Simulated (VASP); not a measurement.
MgZn4O:

```xyz
6
Lattice="4.2441 0.0000 0.0000 -2.1220 3.6755 0.0000 0.0000 0.0000 6.3992" Properties=species:S:1:pos:R:3 pbc="T T T"
Mg    0.0000    0.0000    3.1996
Zn    0.0000    2.4503    2.2782
Zn    2.1220    1.2252    4.1210
Zn    0.0000    0.0000    1.4413
Zn    0.0000    0.0000    4.9579
O     0.0000    0.0000    0.0000
```

The cell was generated, and may not be a known phase.

```yaml
Program: VASP 6.6.1
Task: relaxation of cell and atoms
Functional: PBE
Potentials_or_basis: VASP PAW PBE potentials, release 64 (Mg_sv, Zn, O)
Cutoff: 840 eV
k_mesh: 4 × 4 × 3
Occupations: gaussian, width 0.2 eV
Spin: no spin polarisation
```

At the start: pressure 64.7 GPa; volume 16.64 Å³/atom.

Task: Where does the relaxation end?

Result: Over 24 steps the energy falls by 2220.3 meV/atom and the volume is 21.31 Å³/atom (+28.1 %); space group P-3m1 (No. 164, to 0.1 Å) before and after.

Step by step:
| step | energy change (eV) | largest force (eV/Å) | pressure (GPa) | volume (Å³) |
| --- | --- | --- | --- | --- |
| 1 | 0.0000 | 6.7183 | 64.69 | 99.82 |
| 2 | -2.9078 | 0.5448 | -15.38 | 202.21 |
| 3 | -9.3640 | 6.2172 | 0.93 | 142.53 |
| 4 | -9.3860 | 6.3774 | 1.20 | 141.66 |
| 5 | -9.4511 | 7.0986 | 2.50 | 137.82 |
| 6 | -11.9177 | 3.1063 | -5.42 | 149.49 |
| 7 | -12.2447 | 2.0747 | -7.37 | 156.88 |
| 8 | -12.1843 | 6.7726 | 6.47 | 136.32 |
| 9 | -13.1285 | 0.4039 | -2.52 | 145.21 |
| 10 | -13.1302 | 0.5263 | -2.34 | 144.93 |
| 11 | -13.1305 | 0.6301 | -2.17 | 144.69 |
| 12 | -13.2270 | 0.1868 | -1.58 | 138.95 |
| 13 | -13.2696 | 0.3261 | -0.62 | 132.59 |
| 14 | -13.2761 | 0.2033 | 0.57 | 130.10 |
| 15 | -13.2779 | 0.2047 | 0.20 | 130.87 |
| 16 | -13.2904 | 0.1930 | 0.22 | 129.95 |
| 17 | -13.3102 | 0.1507 | 0.25 | 127.64 |
| 18 | -13.3059 | 0.0652 | 0.47 | 122.97 |
| 19 | -13.3146 | 0.1129 | 0.34 | 125.42 |
| 20 | -13.3148 | 0.1194 | 0.33 | 125.77 |
| 21 | -13.3190 | 0.0754 | -0.18 | 127.08 |
| 22 | -13.3192 | 0.1047 | -0.31 | 127.41 |
| 23 | -13.3212 | 0.0429 | -0.20 | 127.62 |
| 24 | -13.3221 | 0.0677 | -0.07 | 127.89 |

Final structure:
```
Mg Zn O
1.0
     4.03874    0.00000    0.00000
    -2.01937    3.49765    0.00000
     0.00000    0.00000    9.05332
Mg Zn O
1 4 1
Direct
  0.00000 0.00000 0.50000
  0.33333 0.66667 0.33634
  0.66667 0.33333 0.66366
  0.00000 0.00000 0.19629
  0.00000 0.00000 0.80371
  0.00000 0.00000 0.00000
```

Caveat: the k points lie up to 0.45 Å⁻¹ apart in the final cell, too coarse for converged energies and pressures of a metal; the volume moved by over 15 % at a fixed basis, so the end points are rough; the relaxation stopped at a loose force limit of 0.08 eV/Å, so its end isn't a converged minimum.

Run time: the PBE cell relaxation behind this (6 atoms in its input) needed 27 min (wall time) on one MPI rank of Intel Xeon Platinum 8488C (Sapphire Rapids). Launch command: `mpirun -np 1 vasp_std > vasp.out`. The host was shared, so the time is rough.
